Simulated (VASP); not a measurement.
## Nd3BeCl: single point with PBE

Nd3BeCl:

```
Nd Be Cl
1.0
     5.41127    0.00000    0.00000
     0.00000    5.41127    0.00000
     0.00000    0.00000    5.41127
Nd Be Cl
3 1 1
Direct
  0.50000 0.00000 0.50000
  0.50000 0.50000 0.00000
  0.00000 0.50000 0.50000
  0.50000 0.50000 0.50000
  0.00000 0.00000 0.00000
```

The cell was built from a structure type or drawn by symmetry, and may not be a known phase.

* Program: VASP 6.6.1
* Task: single point
* Functional: PBE
* Potentials or basis: VASP PAW PBE potentials, release 64 (Nd_3, Be, Cl), 4f in core
* Cutoff: 600 eV
* k mesh: 4 × 4 × 4
* Occupations: gaussian, width 0.1 eV
* Spin: no spin polarisation
* Dipole correction: no
* Mended: yes
* Further INCAR settings: ALGO = Normal; EDIFF = 1e-06; NBANDS = 29

```json
{"Pressure": "0.3 GPa", "Band gap on the k mesh": "zero (bands 21 and 22 overlap by 1.44 eV)"}
```

Levels at points of the mesh, in eV from the Fermi level:
```
           k point  band 18  band 19  band 20  band 21  band 22  band 23
(0.00, 0.00, 0.00)    -1.60    -0.95    -0.95    -0.70    -0.70    -0.70
(0.50, 0.00, 0.00)    -1.28    -0.36    -0.13     0.06     0.16     0.16
(0.50, 0.50, 0.00)    -1.64    -1.64    -0.57     0.74     0.88     0.88
(0.50, 0.50, 0.50)    -2.38    -2.38    -0.92    -0.29     1.02     1.02
```

Run time: 34 s on 1 thread of Intel(R) Xeon(R) 6975P-C (Granite Rapids), with other jobs on the host, peak memory 0.34 GiB.

Caveat: spin-orbit coupling is left out, which moves the levels of the heavy elements; the 4f electrons are frozen in the core, so they carry no moment and show no levels; the run has no spin polarisation. With open d or f shells a metallic result of PBE can be an artefact of self-interaction; +U or a hybrid may open a gap.
